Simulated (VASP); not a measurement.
# MgSe (I-4m2) in VASP: single point with PBEsol

Aim: the single point of MgSe with PBEsol.

Everything below comes from runs of VASP 6.6.1. Logs are shortened: lines on timing, memory, paths and dates and some standing lists are left out, and cuts for length are marked.

## (1) The cell of the first run

Symmetry: I-4m2, No. 119, tetragonal system. The conventional cell has a = 4.240 Å, b = 4.240 Å, c = 5.850 Å, α = 90.00°, β = 90.00°, γ = 90.00°. Mg (site symmetry -4m2) has 4 Se at 2.58 Å within 3.4 Å. Within 3.4 Å of Se (site symmetry -4m2) lie 4 Mg at 2.58 Å.

## (2) Single point, PBEsol, non-collinear spin, zero start, spin-orbit coupling

File INCAR:

```
SYSTEM = MgSe
  PREC = Accurate
  ENCUT = 600
  EDIFF = 1E-6
  ISMEAR = 0
  SIGMA = 0.01
  LREAL = .False.
  LASPH = .True.
  NELM = 200
  ALGO = Normal
  ISIF = 2
  LWAVE = .False.
  LCHARG = .False.
  MAGMOM = 0 0 0 0 0 0
  LORBIT = 11
  LSORBIT = .True.
  GGA_COMPAT = .False.
  LORBMOM = .True.
  GGA = PS
  NBANDS = 20
```

File KPOINTS:

```
Automatic mesh
0
Gamma
  6 6 6
  0 0 0
```

File POSCAR:

```
MgSe
1.0
    0.0000000000      2.9982166146      2.9251408451
    2.9982166146      0.0000000000      2.9251408451
    2.9982166146      2.9982166146      0.0000000000
Mg Se
1 1
Direct
    0.0000000000      0.0000000000      0.0000000000
    0.2500000000      0.2500000000      0.2500000000
```

Potentials or basis: VASP PAW PBE potentials, release 64 (Mg, Se).

Run with:

```
$ cat potpaw_PBE.64/Mg/POTCAR potpaw_PBE.64/Se/POTCAR > POTCAR
$ mpirun -np 1 vasp_ncl > vasp.out
```

OUTCAR:

```text
SYSTEM = MgSe
   PREC = Accurate
   ENCUT = 600
   EDIFF = 1E-6
   ISMEAR = 0
   LREAL = .False.
   LASPH = .True.
   NELM = 200
   ISIF = 2
   LORBIT = 11
   LSORBIT = .True.
   GGA = PS

 ion  position               nearest neighbor table
   1  0.000  0.000  0.000-   2 2.58   2 2.58   2 2.58   2 2.58
   2  0.250  0.250  0.250-   1 2.58   1 2.58   1 2.58   1 2.58

  LATTYP: Found a body centered tetragonal cell.
 ALAT       =     4.2401185993
 C/A-ratio  =     1.3797448239

  Lattice vectors:

 A1 = (   0.0000000000,  -2.9982166146,  -2.9251408451)
 A2 = (   0.0000000000,   2.9982166146,  -2.9251408451)
 A3 = (   2.9982166146,   0.0000000000,   2.9251408451)

Analysis of symmetry for initial positions (statically):
=====================================================================
 Subroutine PRICEL returns:
 Original cell was already a primitive cell.

 Routine SETGRP: Setting up the symmetry group for a
 body centered tetragonal supercell.

 Subroutine GETGRP returns: Found  8 space group operations
 (whereof  8 operations were pure point group operations)
 out of a pool of 16 trial point group operations.

The static configuration has the point symmetry D_2d.

Analysis of symmetry for dynamics (positions and initial velocities):
=====================================================================
 Subroutine PRICEL returns:
 Original cell was already a primitive cell.

 Routine SETGRP: Setting up the symmetry group for a
 body centered tetragonal supercell.

 Subroutine GETGRP returns: Found  8 space group operations
 (whereof  8 operations were pure point group operations)
 out of a pool of 16 trial point group operations.

The dynamic configuration has the point symmetry D_2d.

Analysis of structural, dynamic, and magnetic symmetry:
=====================================================================
 Subroutine PRICEL returns:
 Original cell was already a primitive cell.

 Routine SETGRP: Setting up the symmetry group for a
 body centered tetragonal supercell.

 Subroutine GETGRP returns: Found  8 space group operations
 (whereof  8 operations were pure point group operations)
 out of a pool of 16 trial point group operations.

The overall configuration has the point symmetry D_2d.

[... 732 lines left out ...]
      0.00000      0.00000      0.00000         0.000000      0.000000      0.000000
      1.49911      1.49911      1.46257        -0.000000     -0.000000     -0.000000
 -----------------------------------------------------------------------------------
    total drift:                                0.000000      0.000000      0.000000

  FREE ENERGIE OF THE ION-ELECTRON SYSTEM (eV)
  ---------------------------------------------------
  free  energy   TOTEN  =        -8.0214314368 eV

  energy  without entropy=       -8.0214314368  energy(sigma->0) =       -8.02143144

 orbital moment (x)

 # of ion     p       d       tot
 ----------------------------------------
  1        -0.000  -0.000  -0.000
  2        -0.000   0.000  -0.000
 ----------------------------------------
           -0.000  -0.000  -0.000

 orbital moment (y)

 # of ion     p       d       tot
 ----------------------------------------
  1         0.000   0.000   0.000
  2         0.000  -0.000  -0.000
 ----------------------------------------
            0.000  -0.000   0.000

 orbital moment (z)

 # of ion     p       d       tot
 ----------------------------------------
  1        -0.000   0.000  -0.000
  2         0.000   0.000   0.000
 ----------------------------------------
           -0.000   0.000  -0.000

 Spin-Orbit-Coupling matrix elements

 Ion:    1  E_soc:     -0.0001003
 l=   1
     0.0000000    -0.0000167    -0.0000165
    -0.0000167     0.0000000    -0.0000167
    -0.0000165    -0.0000167     0.0000000
 l=   2
     0.0000000    -0.0000001     0.0000000    -0.0000001    -0.0000000
    -0.0000001     0.0000000    -0.0000000    -0.0000000    -0.0000000
     0.0000000    -0.0000000     0.0000000    -0.0000000     0.0000000
    -0.0000001    -0.0000000    -0.0000000     0.0000000    -0.0000000
    -0.0000000    -0.0000000     0.0000000    -0.0000000     0.0000000
 l=   3
     0.0000000     0.0000000     0.0000000     0.0000000     0.0000000     0.0000000     0.0000000
     0.0000000     0.0000000     0.0000000     0.0000000     0.0000000     0.0000000     0.0000000
     0.0000000     0.0000000     0.0000000     0.0000000     0.0000000     0.0000000     0.0000000
     0.0000000     0.0000000     0.0000000     0.0000000     0.0000000     0.0000000     0.0000000
     0.0000000     0.0000000     0.0000000     0.0000000     0.0000000     0.0000000     0.0000000
     0.0000000     0.0000000     0.0000000     0.0000000     0.0000000     0.0000000     0.0000000
     0.0000000     0.0000000     0.0000000     0.0000000     0.0000000     0.0000000     0.0000000

 Ion:    2  E_soc:     -0.0355936
 l=   1
     0.0000000    -0.0059368    -0.0059147
    -0.0059368     0.0000000    -0.0059368
    -0.0059147    -0.0059368     0.0000000
 l=   2
     0.0000000    -0.0000013     0.0000000    -0.0000013    -0.0000014
    -0.0000013     0.0000000    -0.0000011    -0.0000013    -0.0000004
     0.0000000    -0.0000011     0.0000000    -0.0000011     0.0000000
    -0.0000013    -0.0000013    -0.0000011     0.0000000    -0.0000004
    -0.0000014    -0.0000004     0.0000000    -0.0000004     0.0000000
 l=   3
     0.0000000     0.0000000     0.0000000     0.0000000     0.0000000     0.0000000     0.0000000
     0.0000000     0.0000000     0.0000000     0.0000000     0.0000000     0.0000000     0.0000000
     0.0000000     0.0000000     0.0000000     0.0000000     0.0000000     0.0000000     0.0000000
     0.0000000     0.0000000     0.0000000     0.0000000     0.0000000     0.0000000     0.0000000
     0.0000000     0.0000000     0.0000000     0.0000000     0.0000000     0.0000000     0.0000000
     0.0000000     0.0000000     0.0000000     0.0000000     0.0000000     0.0000000     0.0000000
     0.0000000     0.0000000     0.0000000     0.0000000     0.0000000     0.0000000     0.0000000

 total charge

# of ion       s       p       d       tot
------------------------------------------
    1        0.168   0.137   0.032   0.336
    2        1.430   2.497   0.008   3.935
--------------------------------------------------
tot          1.598   2.634   0.040   4.271

 magnetization (x)

# of ion       s       p       d       tot
------------------------------------------
    1        0.000   0.000   0.000   0.000
    2       -0.000   0.000  -0.000  -0.000
--------------------------------------------------
tot          0.000   0.000  -0.000   0.000

 magnetization (y)

# of ion       s       p       d       tot
------------------------------------------
    1       -0.000  -0.000   0.000  -0.000
    2        0.000   0.000   0.000   0.000
--------------------------------------------------
tot         -0.000  -0.000   0.000  -0.000

 magnetization (z)

# of ion       s       p       d       tot
------------------------------------------
    1        0.000  -0.000  -0.000   0.000
    2        0.000   0.000  -0.000   0.000
--------------------------------------------------
tot          0.000  -0.000  -0.000   0.000
```

stdout:

```text
POSCAR found type information on POSCAR MgSe
 POSCAR found :  2 types and       2 ions
 scaLAPACK will be used
 -----------------------------------------------------------------------------
|                                                                             |
|                                                                             |
|     You enforced a specific xc type in the INCAR file but a different       |
|     I HOPE YOU KNOW WHAT YOU ARE DOING!                                     |
|                                                                             |
 -----------------------------------------------------------------------------

 LDA part: xc-table for (Slater+PW92), standard interpolation
 POSCAR, INCAR and KPOINTS ok, starting setup
 FFT: planning ... GRIDC
 FFT: planning ... GRID_SOFT
 FFT: planning ... GRID
 WAVECAR not read
 entering main loop
```

Run time: 2.9 min. Hardware: 1 thread of AMD EPYC 7R13, shared host; peak memory 0.39 GiB.

What came out:

| Quantity | Value |
| --- | --- |
| Free energy | -8.0214 eV |
| Pressure | -0.3 GPa |
| Net moment | 0.00 μB per cell |
| Valence electrons inside the program's atomic spheres | Mg 0.34; Se 3.94 |

Moments on the atoms (μB; x, y, z):
```
Mg  0.00 0.00 0.00
Se  0.00 0.00 0.00
```

Caveat: the PAW data sets were made with another functional, which shifts forces and pressure a little.
